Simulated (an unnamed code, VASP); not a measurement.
Two plane-wave programs on C

```
CELL_PARAMETERS angstrom
5.01237 0.00000 0.00000
0.00000 3.94750 0.00000
0.00000 0.00000 4.74398
ATOMIC_POSITIONS crystal
C 0.36861 0.00000 0.00000
C 0.13139 0.00000 0.50000
C 0.63139 0.00000 0.00000
C 0.86861 0.00000 0.50000
C 0.66697 0.64001 0.11690
C 0.83303 0.35999 0.61690
C 0.83303 0.64001 0.38310
C 0.66697 0.35999 0.88310
C 0.33303 0.35999 0.88310
C 0.16697 0.64001 0.38310
C 0.16697 0.35999 0.61690
C 0.33303 0.64001 0.11690
```

Alike in both runs: functional PBE; k mesh 4 × 4 × 4; occupations gaussian, width 0.1 eV; no spin polarisation.

The unnamed code relaxed the structure, and its values are those at the end. VASP's run is a single point on that final structure, the one shown.

|  | VASP | unnamed code |
| --- | --- | --- |
| version | VASP 6.6.1 | unnamed code |
| potentials or method | VASP PAW PBE potentials, release 64 (C) | scalar-relativistic, plane waves, PAW |
| plane-wave cutoff (eV) | 520 | 420 |
| valence electrons in the cell | 48 | 48 |

```tsv
	VASP	unnamed code	unnamed code less VASP
gap on the k mesh at the Fermi level (eV)	1.67	1.67	+0.003
least direct gap on the mesh (eV)	2.52	2.52	-0.002
pressure (GPa)	0.5	0.0	-0.49
rms of the force components (eV/Å)	0.026	0.009	-0.0164
```

With one functional, cell and mesh, what is left measures potentials, basis and numerics.

Time and hardware:

|  | unnamed code | VASP |
| --- | --- | --- |
| wall time | 16 s | not given |
| run on | 1 thread | 1 core |
| processor | AMD EPYC 9R45 (Zen 5) | AMD EPYC 7R13 (Zen 3) |
| launch command | `dft run input.yaml --threads 1 --pin off --max-ram 2560MiB --backend cpu --events-out ev --progress --plain --runs-dir out` | `mpirun -np 1 vasp_std > vasp.out` |

Each run was timed once on a host shared with other jobs, which can slow it. The unnamed code's time covers its whole relaxation, of 11 steps. The unnamed code was a development build. These times show the scale of the cost.
